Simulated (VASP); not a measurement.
Here is a VASP 6.6.1 calculation.

Contents of INCAR:

```
SYSTEM = MgS
PREC = Accurate ; ENCUT = 600
EDIFF = 1E-6 ; ISMEAR = 0
SIGMA = 0.02 ; LREAL = .FALSE.
LASPH = .TRUE. ; NELM = 120
ALGO = Normal ; ISIF = 2
LWAVE = .FALSE. ; LCHARG = .FALSE.
GGA = PS ; NBANDS = 16
GGA_COMPAT = .FALSE.
```

Contents of KPOINTS:

```
Automatic mesh
0
G
  6 4 6
  0 0 0
```

POSCAR

```
MgS
1.0
    3.9962471677      0.0000000000      0.0000000000
    0.0000000000      5.6515469316      0.0000000000
    0.0000000000      0.0000000000      3.9962471677
Mg S
2 2
Direct
    0.0000000000      0.0000000000      0.0000000000
    0.5000000000      0.5000000000      0.5000000000
    0.5000000000      0.2500000000      0.0000000000
    0.0000000000      0.7500000000      0.5000000000
```

Potentials or basis: VASP PAW PBE potentials, release 64 (Mg, S).

Run with:

```sh
$ cat potpaw_PBE.64/Mg/POTCAR potpaw_PBE.64/S/POTCAR > POTCAR
$ mpirun -np 1 vasp_std > vasp.out
```

Task: Predict the pressure.

Result: -0.1 GPa.

Task: Predict the band gap on the k mesh.

Result: 3.32 eV.

Caveat: the PAW data sets were made with another functional, which shifts forces and pressure a little. A k mesh can miss the band edges.

The PBEsol single point behind this (4 atoms in its input) took 38 s (wall time) on one MPI rank of Intel Xeon 8481C. The host was shared, so the time is rough.
